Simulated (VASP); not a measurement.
Set up this calculation in VASP 6.6.1, as the native input.

```yaml
Task: single point
Functional: PBEsol
Potentials_or_basis: VASP PAW PBE potentials, release 64 (Ba_sv, Ti_sv, O_h)
Cutoff: 1340 eV
k_mesh: 6 × 6 × 6
Occupations: fermi-dirac, width 0.02 eV
Spin: no spin polarisation
Dipole_correction: no
Further_INCAR_settings: ALGO = Normal; EDIFF = 1e-06; NBANDS = 28
```

The structure of BaTiO3 lies in POSCAR:

```
BaTiO3
1.0
    3.9699005035      0.0000000000      0.0000000000
    0.0000000000      3.9699005035      0.0000000000
    0.0000000000      0.0000000000      3.9699005035
Ba Ti O
1 1 3
Direct
    0.5000000000      0.5000000000      0.5000000000
    0.0000000000      0.0000000000      0.0000000000
    0.5000000000      0.0000000000      0.0000000000
    0.0000000000      0.5000000000      0.0000000000
    0.0000000000      0.0000000000      0.5000000000
```

The input as run:

INCAR

```
SYSTEM = BaTiO3
  ALGO = Normal
  EDIFF = 1E-6
  ENCUT = 1340
  GGA = PS
  GGA_COMPAT = .FALSE.
  ISIF = 2
  ISMEAR = -1
  LASPH = .TRUE.
  LCHARG = .TRUE.
  LELF = .TRUE.
  LREAL = .FALSE.
  LVHAR = .TRUE.
  LWAVE = .FALSE.
  NBANDS = 28
  NELM = 120
  PREC = Accurate
  SIGMA = 0.02
```

KPOINTS

```
k-points
0
G
  6 6 6
  0 0 0
```

Potentials or basis: VASP PAW PBE potentials, release 64 (Ba_sv, Ti_sv, O_h).

Run with:

```console
$ cat potpaw_PBE.64/Ba_sv/POTCAR potpaw_PBE.64/Ti_sv/POTCAR potpaw_PBE.64/O_h/POTCAR > POTCAR
$ mpirun -np 1 vasp_std > vasp.out
```

It gave:

- Pressure: 1.9 GPa
- Band gap on the k mesh: 1.75 eV (least direct gap 1.87 eV)

Caveat: the PAW data sets were made with another functional, which shifts forces and pressure a little; spin-orbit coupling is left out, which moves the levels of the heavy elements.

Run time: 87 s on 1 thread of AMD EPYC 9R45 96-Core Processor (Zen 5), with other jobs on the host, peak memory 0.38 GiB.
